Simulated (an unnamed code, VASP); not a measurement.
**Si4Ru in VASP and in the unnamed code**

File INCAR:

```
PREC = Accurate
ENCUT = 600
EDIFF = 1E-7
ISMEAR = 0
SIGMA = 0.1
LREAL = F
LASPH = T
NELM = 60
ALGO = Normal
ISIF = 3
LWAVE = F
LCHARG = F
GGA = PE
IBRION = 2
NSW = 90
EDIFFG = -0.04
```

The input KPOINTS:

```
Automatic mesh
0
Gamma
  4 4 4
```

Contents of POSCAR:

```
Si4Ru
1.0
    4.0436712900      0.0000000000      0.0000000000
    0.0000000000      4.0436712900      0.0000000000
    0.0000000000      0.0000000000      4.0436712900
Si Ru
4 1
Direct
    0.0000000000      0.5000000000      0.5000000000
    0.5000000000      0.5000000000      0.0000000000
    0.5000000000      0.0000000000      0.5000000000
    0.0000000000      0.0000000000      0.0000000000
    0.5000000000      0.5000000000      0.5000000000
```

Input for the unnamed code:

```yaml
crystal:
  lattice:
    - [4.04367129, 0.0, 0.0]
    - [0.0, 4.04367129, 0.0]
    - [0.0, 0.0, 4.04367129]
  atoms:
    - { symbol: Si, position: [0.0, 0.5, 0.5] }
    - { symbol: Si, position: [0.5, 0.5, 0.0] }
    - { symbol: Si, position: [0.5, 0.0, 0.5] }
    - { symbol: Si, position: [0.0, 0.0, 0.0] }
    - { symbol: Ru, position: [0.5, 0.5, 0.5] }
basis:
  ecutwfc: 420
kpoints:
  mp_grid: { grid: [4, 4, 4] }
hamiltonian:
  xc: pbe
scf:
  occupations: { method: gaussian, width: 0.1 }
  lower_state_search: "off"
output:
  forces: true
  stress: true
  eigenvalues: true
relax:
  adjacent_minimum: "off"
  f_tol: 0.04
  max_steps: 70
  cell: { stress_tol: 0.4 }
```

Change from the starting cell: species swapped into the Fe4N type (Pm-3m, No. 221).

Alike in both runs: task relaxation of cell and atoms; functional PBE; k mesh 4 × 4 × 4; occupations gaussian, width 0.1 eV; no spin polarisation.

```csv
,VASP,unnamed code
version,VASP 6.6.1,unnamed code
potentials or method,"VASP PAW PBE potentials, release 64 (Si, Ru_pv), cutoff 600 eV","scalar-relativistic, plane waves, PAW"
valence electrons in the cell,30,32
```

The unnamed code gave:

| Item | Value |
| --- | --- |
| gap on the k mesh at the Fermi level, each at its own relaxed structure (eV) | none |
| relaxed volume (Å³/atom) | 19.50 |
| relaxed cell length with the largest relative difference (Å) | 4.602 |

Problem. Estimate VASP's values.

Solution. gap on the k mesh at the Fermi level, each at its own relaxed structure (eV): none; relaxed volume (Å³/atom): 19.45; relaxed cell length with the largest relative difference (Å): 4.599.

A gap of «none» marks a metal or a gap that the smearing closes. VASP's potentials hold 30 valence electrons a cell and the unnamed code's 32, so a difference there can come from the potentials and not from the codes.

The k mesh is coarse, so the values compare programs but aren't converged. Noted on VASP's run: the volume moved by over 15 %.

Cost of the runs:

|  | VASP | unnamed code |
| --- | --- | --- |
| wall time | not given | 13 s |
| run on | 1 core | 1 thread |
| processor | Intel Xeon 8259CL | Intel Xeon Platinum 8259CL (Skylake/Cascade Lake) |
| launch command | `mpirun -np 1 vasp_std > vasp.out` | `dft run input.yaml --threads 1 --pin off --max-ram 2560MiB --backend cpu --events-out ev --progress --plain --runs-dir out` |

Each time is that of a single run on a shared host, so it is rough. The unnamed code's time covers its whole relaxation, of 7 steps. The unnamed code was a development build.
